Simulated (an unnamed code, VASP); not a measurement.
# Two plane-wave programs on GaN

```
Ga N
1.0
     3.18073    0.00000    0.00000
     0.00000    4.49823    0.00000
     0.00000    0.00000   24.54219
Ga N
7 7
Direct
  0.50000 0.45768 0.31413
  0.00000 0.00501 0.36838
  0.50000 0.50603 0.43569
  0.00000 0.00847 0.50000
  0.50000 0.50603 0.56431
  0.00000 0.00501 0.63162
  0.50000 0.45768 0.68587
  0.00000 0.25739 0.30425
  0.50000 0.75996 0.36994
  0.00000 0.25575 0.43497
  0.50000 0.75792 0.50000
  0.00000 0.25575 0.56503
  0.50000 0.75996 0.63006
  0.00000 0.25739 0.69575
```

Alike in both runs: functional PBEsol; k mesh 8 × 6 × 1; occupations gaussian, width 0.05 eV; no spin polarisation.

The unnamed code relaxed the structure, and its values are those at the end. VASP's run is a single point on that final structure, the one shown.

|  | VASP | unnamed code |
| --- | --- | --- |
| version | VASP 6.6.1 | unnamed code |
| potentials or method | VASP PAW PBE potentials, release 64 (Ga_d, N) | scalar-relativistic, plane waves, PAW |
| plane-wave cutoff (eV) | 520 | 420 |
| valence electrons in the cell | 126 | 126 |

The unnamed code gave:

- gap on the k mesh at the Fermi level (eV): 1.56
- least direct gap on the mesh (eV): 1.59
- rms of the force components (eV/Å): 0.002

**Question.** Which values does VASP return?

**Answer.** gap on the k mesh at the Fermi level (eV): 1.56; least direct gap on the mesh (eV): 1.59; rms of the force components (eV/Å): 0.012.

VASP's potentials were made for PBE, not for PBEsol. The functional is the same, so the differences come from potentials, cutoffs and numerics. The unnamed code's warnings: xc potential rough in thin density.

Cost of the runs:

|  | unnamed code | VASP |
| --- | --- | --- |
| wall time | 6.5 min | not given |
| run on | 1 thread | 1 core |
| processor | Intel Xeon at 2.7 GHz | Intel Xeon 6975P-C (Granite Rapids) |
| launch command | `dft run input.yaml --threads 1 --pin off --max-ram 2560MiB --backend cpu --events-out ev --progress --plain --runs-dir out` | `mpirun -np 1 vasp_std > vasp.out` |

Each run was timed once on a shared host, so it is rough. The unnamed code's time covers its whole relaxation, of 6 steps. The unnamed code was a development build. These times show the scale of the cost.
